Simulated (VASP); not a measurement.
Input of a VASP 6.6.1 run:

Contents of POSCAR:

```
HfO2
1.0
    3.0959384661      0.0000000000      0.0000000000
   -1.5479692331      2.7884078146      0.0000000000
    0.0000000000      0.0000000000     29.6840926408
Hf O
1 2
Direct
    0.3331928555      0.6663857109      0.3031926934
    0.6667369056      0.3334738112      0.3417605403
    0.6667369056      0.3334738112      0.2646248466
```

INCAR.step1

```
SYSTEM = HfO2
ALGO = Normal ; DIPOL = 0.5 0.5 0.303
EDIFF = 1E-5 ; ENCUT = 520
GGA = PE ; IDIPOL = 3
ISIF = 2 ; ISMEAR = 0
LASPH = .TRUE. ; LCHARG = .FALSE.
LDIPOL = .TRUE. ; LREAL = .FALSE.
LWAVE = .TRUE. ; NBANDS = 18
NELM = 80 ; PREC = Accurate
SIGMA = 0.01
```

INCAR.step2

```
SYSTEM = HfO2
ALGO = Normal ; DIPOL = 0.5 0.5 0.303
EDIFF = 1E-7 ; ENCUT = 520
GGA = PE ; HFSCREEN = 0.2079
IDIPOL = 3 ; ISIF = 2
ISMEAR = 0 ; ISTART = 1
LASPH = .TRUE. ; LCHARG = .FALSE.
LDIPOL = .TRUE. ; LHFCALC = .TRUE.
LREAL = .FALSE. ; LWAVE = .FALSE.
NBANDS = 18 ; NELM = 80
PREC = Accurate ; PRECFOCK = Normal
SIGMA = 0.01
```

Contents of KPOINTS:

```
k-points
0
G
  6 6 1
  0 0 0
```

Potentials or basis: VASP PAW PBE potentials, release 64 (Hf_pv, O).

Command:

```sh
$ cat potpaw_PBE.64/Hf_pv/POTCAR potpaw_PBE.64/O/POTCAR > POTCAR
$ cp INCAR.step1 INCAR
$ mpirun -np 1 vasp_std > vasp.out
$ cp INCAR.step2 INCAR
$ mpirun -np 1 vasp_std > vasp.out
```

Problem. Predict the band gap on the k mesh.

Solution. 3.33 eV (least direct gap 3.52 eV).

Problem. Estimate the largest force.

Solution. 0.391 eV/Å.

Forces on the atoms (eV/Å):
```
Hf   0.000 -0.034  0.000
O    0.000  0.017 -0.390
O    0.000  0.017  0.390
```

Caveat: the cell differs from its parent crystal (uniaxial y strain +4.0%); the PAW data sets were made with another functional, which shifts forces and pressure a little; spin-orbit coupling is left out, which moves the levels of the heavy elements.

The HSE06 single point behind this (3 atoms in its input) took 95 min on one MPI rank of virtual AMD Turin. The host was shared, so the time is rough.
